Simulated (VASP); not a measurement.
# Zr (P6_3/mmc) in VASP: further runs, part 2 of 2

VASP 6.6.1. Earlier steps stand in the parts before.

**3. Single point, PBEsol**

This run uses another cell than the first one, of 22.24 Å³/atom.

INCAR

```
SYSTEM = Zr
ALGO     = Normal         ! electronic algorithm
EDIFF    = 1E-6           ! SCF threshold, eV
ENCUT    = 520            ! plane-wave cutoff, eV
GGA      = PS             ! functional
ISIF     = 2              ! what is computed and relaxed
ISMEAR   = -1             ! smearing method
LASPH    = .True.         ! aspherical terms in the spheres
LCHARG   = .False.        ! write CHGCAR
LREAL    = .False.        ! projectors in reciprocal space
LWAVE    = .False.        ! write WAVECAR
NBANDS   = 19             ! bands
NELM     = 100            ! most SCF steps
PREC     = Accurate       ! precision mode
SIGMA    = 0.08           ! smearing width, eV
```

KPOINTS

```
k-points
0
Gamma
  18 18 10
  0 0 0
```

POSCAR

```
Zr
1.0
    3.1726591732      0.0000000000      0.0000000000
   -1.5863295866      2.7476034415      0.0000000000
    0.0000000000      0.0000000000      5.1036217985
Zr
2
Direct
    0.3333333333      0.6666666667      0.2500000000
    0.6666666667      0.3333333333      0.7500000000
```

Potentials or basis: VASP PAW PBE potentials, release 64 (Zr_sv).

Started as:

```bash
$ cat potpaw_PBE.64/Zr_sv/POTCAR > POTCAR
$ mpirun -np 1 vasp_std > vasp.out
```

OUTCAR:

```text
SYSTEM = Zr
   EDIFF = 1E-6
   ENCUT = 520
   GGA = PS
   ISIF = 2
   ISMEAR = -1
   LASPH = .True.
   LREAL = .False.
   NELM = 100
   PREC = Accurate

 ion  position               nearest neighbor table
   1  0.333  0.667  0.250-   2 3.14   2 3.14   2 3.14   2 3.14   2 3.14   2 3.14
   2  0.667  0.333  0.750-   1 3.14   1 3.14   1 3.14   1 3.14   1 3.14   1 3.14

  LATTYP: Found a hexagonal cell.
 ALAT       =     3.1726591732
 C/A-ratio  =     1.6086259254

  Lattice vectors:

 A1 = (   3.1726591732,   0.0000000000,   0.0000000000)
 A2 = (  -1.5863295866,   2.7476034415,   0.0000000000)
 A3 = (   0.0000000000,   0.0000000000,   5.1036217985)

Analysis of symmetry for initial positions (statically):
=====================================================================
 Subroutine PRICEL returns:
 Original cell was already a primitive cell.

 Routine SETGRP: Setting up the symmetry group for a
 hexagonal supercell.

 Subroutine GETGRP returns: Found 24 space group operations
 (whereof 12 operations were pure point group operations)
 out of a pool of 24 trial point group operations.
[... 161 lines left out ...]
  free energy    TOTEN  =       -18.18210769 eV

  energy without entropy =      -18.13833883  energy(sigma->0) =      -18.16022326

 E-fermi :   9.3600     XC(G=0): -11.4120

 val. band max:        9.3591569170   @ k =   0.1111   0.0000   0.4000
 cond. band min:       9.3640893534   @ k =   0.1667   0.0000   0.3000
 fundamental gap:      0.0049324364
 Fermi energy:         9.3599727021

 k-point     1 :       0.0000    0.0000    0.0000
  band No.  band energies     occupation
      1     -39.2659      2.00000
      2     -39.0843      2.00000
      3     -17.8930      2.00000
      4     -16.8836      2.00000
      5     -16.8836      2.00000
      6     -16.7394      2.00000
[... 505 lines left out ...]
      6     -17.1755      2.00000
[... 11 lines left out ...]
     18      14.7248      0.00000
     19      15.6642      0.00000

 [... further k-points ...]

------------------------ aborting loop because EDIFF is reached ----------------------------------------

  FORCE on cell =-STRESS in cart. coord.  units (eV):
  Direction    XX          YY          ZZ          XY          YZ          ZX
  --------------------------------------------------------------------------------------
  -------------------------------------------------------------------------------------
  Total        0.2864490      0.2864490      0.2985937      0.0000000      0.0000000      0.0000000
  in kB       10.3157756     10.3157756     10.7531381      0.0000000      0.0000000      0.0000000
  external PRESSURE =      10.4615631 kB  Pullay stress =       0.0000000 kB

 VOLUME and BASIS-vectors are now :
 -----------------------------------------------------------------------------
  energy-cutoff  :      520.00
  volume of cell :       44.49
      direct lattice vectors                 reciprocal lattice vectors
     3.172659173  0.000000000  0.000000000     0.315193012  0.181976770  0.000000000
    -1.586329587  2.747603441  0.000000000     0.000000000  0.363953540  0.000000000
     0.000000000  0.000000000  5.103621798     0.000000000  0.000000000  0.195939284

 POSITION                                       TOTAL-FORCE (eV/Angst)
 -----------------------------------------------------------------------------------
     -0.00000      1.83174      1.27591         0.000000      0.000000      0.000000
      1.58633      0.91587      3.82772        -0.000000     -0.000000      0.000000
 -----------------------------------------------------------------------------------
    total drift:                               -0.000000      0.000000     -0.000000

  FREE ENERGIE OF THE ION-ELECTRON SYSTEM (eV)
  ---------------------------------------------------
  free  energy   TOTEN  =       -18.1821076898 eV

  energy  without entropy=      -18.1383388267  energy(sigma->0) =      -18.16022326
```

Run time: 2 min. Hardware: 1 thread of Oxide Virtual Turin-like, shared host; peak memory 0.24 GiB.

Results:

```
Free energy            : -18.1821 eV
Pressure               : 1.0 GPa
Band gap on the k mesh : zero (bands 12 and 13 overlap by 1.22 eV)
```

Caveat: the PAW data sets were made with another functional, which shifts forces and pressure a little.

**4. Single point, PBEsol**

This run uses another cell than the first one, of 22.47 Å³/atom.

INCAR

```
PREC = Accurate
ENCUT = 520
EDIFF = 1E-6
ISMEAR = -1
SIGMA = 0.08
LREAL = False
LASPH = True
NELM = 100
ALGO = Normal
ISIF = 2
LWAVE = False
LCHARG = True
GGA = PS
LELF = True
LVHAR = True
NBANDS = 19
```

KPOINTS

```
Automatic mesh
0
Gamma
  18 18 10
```

POSCAR

```
Zr
1.0
    3.1838375151      0.0000000000      0.0000000000
   -1.5919187576      2.7572841696      0.0000000000
    0.0000000000      0.0000000000      5.1180505117
Zr
2
Direct
    0.3333333333      0.6666666667      0.2500000000
    0.6666666667      0.3333333333      0.7500000000
```

Started as:

```bash
$ cat potpaw_PBE.64/Zr_sv/POTCAR > POTCAR
$ mpirun -np 1 vasp_std > vasp.out
```

It took 2.4 min on 1 thread of Oxide Virtual Turin-like, shared host; peak memory 0.24 GiB.

The run converged. Its results:

```yaml
Free_energy: -18.1838 eV
Pressure: 0.1 GPa
Band_gap_on_the_k_mesh: zero (bands 12 and 13 overlap by 1.22 eV)
```

Levels at points of the mesh, in eV from the Fermi level:
```csv
k point,band 9,band 10,band 11,band 12,band 13,band 14,band 15,band 16
"(0.00, 0.00, 0.00)",-5.72,-3.12,0.90,0.90,0.96,1.27,1.61,1.61
"(0.50, 0.00, 0.00)",-2.68,-2.55,-2.25,-0.08,0.60,0.79,1.50,5.20
"(0.00, 0.00, 0.50)",-3.98,-3.98,0.02,0.02,0.81,0.81,0.81,0.81
"(0.50, 0.00, 0.50)",-2.97,-2.97,-1.13,-1.13,1.80,1.80,2.33,2.33
```

Caveat: the PAW data sets were made with another functional, which shifts forces and pressure a little.

**5. Summary**

```csv
cell,gap on the mesh (eV),pressure (GPa)
"a = 3.161, b = 3.161, c = 5.091 Å, angles 90.0, 90.0, 120.0°, 2 atoms",none,2.1
"a = 3.173, b = 3.173, c = 5.104 Å, angles 90.0, 90.0, 120.0°, 2 atoms",none,1.0
"a = 3.184, b = 3.184, c = 5.118 Å, angles 90.0, 90.0, 120.0°, 2 atoms",none,0.1
```

Alike in all rows: task single point; level PBEsol; potentials or basis VASP PAW PBE potentials, release 64 (Zr_sv); no spin polarisation; k mesh 18 × 18 × 10; cutoff (eV) 520; smearing fermi-dirac 0.08 eV.

Caveats: the PAW data sets were made with another functional, which shifts forces and pressure a little.

Total energies depend on the potentials used, so only differences within one code and one set of settings carry meaning.

The gap in the log of VASP goes by the Fermi energy; the results here count the filled bands.